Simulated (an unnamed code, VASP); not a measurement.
## BaZrO2 in VASP and in the unnamed code

```
CELL_PARAMETERS angstrom
1.95748 1.13015 6.80280
-1.95748 1.13015 6.80280
0.00000 -2.26030 6.80280
ATOMIC_POSITIONS crystal
Ba 0.50000 0.50000 0.50000
Zr 0.00000 0.00000 0.00000
O 0.09659 0.09659 0.09659
O 0.90341 0.90341 0.90341
```

Alike in both runs: functional PBE; k mesh 6 × 6 × 6; occupations gaussian, width 0.1 eV; no spin polarisation.

The unnamed code relaxed the structure, and its values are those at the end. VASP's run is a single point on that final structure, the one shown.

```csv
,VASP,unnamed code
version,VASP 6.6.1,unnamed code
potentials or method,"VASP PAW PBE potentials, release 64 (Ba_sv, Zr_sv, O_h)","scalar-relativistic, plane waves, PAW"
plane-wave cutoff (eV),1340,420
valence electrons in the cell,34,34
```

```csv
,VASP,unnamed code,unnamed code less VASP
gap on the k mesh at the Fermi level (eV),none,none,-
pressure (GPa),0.9,0.0,-0.90
rms of the force components (eV/Å),0.033,0.001,-0.0327
```

A gap of «none» marks a metal or a gap that the smearing closes.

Neither program's run includes spin-orbit coupling.

Time and hardware:

- unnamed code: 62 s of wall time on 1 thread of an Arm Neoverse V1, started by `dft run input.yaml --threads 1 --pin off --max-ram 2560MiB --backend cpu --events-out ev --progress --plain --runs-dir out`.

Each run was timed once on a host shared with other jobs, which can slow it. The unnamed code's time covers its whole relaxation, of 15 steps. The unnamed code was a development build.
